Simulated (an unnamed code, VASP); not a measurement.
ZrS: VASP beside the unnamed code

File INCAR:

```
SYSTEM = ZrS
PREC     = Accurate       ! precision mode
ENCUT    = 600            ! plane-wave cutoff, eV
EDIFF    = 1E-6           ! SCF threshold, eV
ISMEAR   = 0              ! smearing method
SIGMA    = 0.1            ! smearing width, eV
LREAL    = .FALSE.        ! projectors in reciprocal space
LASPH    = .TRUE.         ! aspherical terms in the spheres
NELM     = 80             ! most SCF steps
ALGO     = Normal         ! electronic algorithm
ISIF     = 3              ! what is computed and relaxed
LWAVE    = .FALSE.        ! write WAVECAR
LCHARG   = .FALSE.        ! write CHGCAR
GGA      = PS             ! functional
IBRION   = 2              ! ionic algorithm
NSW      = 80             ! ionic steps
EDIFFG   = -0.01          ! ionic threshold
```

Contents of KPOINTS:

```
Automatic mesh
0
G
  14 14 14
  0 0 0
```

POSCAR

```
ZrS
1.0
    0.0000000000      2.6250000000      2.6250000000
    2.6250000000      0.0000000000      2.6250000000
    2.6250000000      2.6250000000      0.0000000000
Zr S
1 1
Direct
    0.0000000000      0.0000000000      0.0000000000
    0.5000000000      0.5000000000      0.5000000000
```

Input for the unnamed code:

```yaml
crystal:
  lattice:
    - [0.0, 2.625, 2.625]
    - [2.625, 0.0, 2.625]
    - [2.625, 2.625, 0.0]
  atoms:
    - { symbol: Zr, position: [0.0, 0.0, 0.0] }
    - { symbol: S, position: [0.5, 0.5, 0.5] }
basis:
  ecutwfc: 420
kpoints:
  mp_grid: { grid: [14, 14, 14] }
hamiltonian:
  xc: pbesol
scf:
  occupations: { method: gaussian, width: 0.1 }
output:
  forces: true
  stress: true
  eigenvalues: true
relax:
  adjacent_minimum: "off"
  f_tol: 0.01
  max_steps: 60
  cell: { stress_tol: 0.05 }
```

Alike in both runs: task relaxation of cell and atoms; functional PBEsol; k mesh 14 × 14 × 14; occupations gaussian, width 0.1 eV; no spin polarisation.

```csv
,VASP,unnamed code
version,VASP 6.6.1,unnamed code
potentials or method,"VASP PAW PBE potentials, release 64 (Zr_sv, S), cutoff 600 eV","scalar-relativistic, plane waves, PAW"
valence electrons in the cell,18,18
```

|  | VASP | unnamed code | unnamed code less VASP |
| --- | --- | --- | --- |
| gap on the k mesh at the Fermi level, each at its own relaxed structure (eV) | none | none | - |
| relaxed volume (Å³/atom) | 17.28 | 17.23 | -0.040 |
| relaxed cell length with the largest relative difference (Å) | 3.656 | 3.653 | -0.0028 |

VASP's potentials were made for PBE, not for PBEsol. A gap of «none» marks a metal or a gap that the smearing closes.

Noted on VASP's run: too few bands were computed for a metal, which touches its energy and stress.

How long it took:

- unnamed code: 38 s of wall time on 1 thread of an Intel Xeon at 2.5 GHz (Skylake/Cascade Lake), started by `dft run input.yaml --threads 1 --pin off --max-ram 2560MiB --backend cpu --events-out ev --progress --plain --runs-dir out`.

Each run was timed once on a host shared with other jobs, which can slow it. The unnamed code's time covers its whole relaxation, of 5 steps. The unnamed code was a development build.
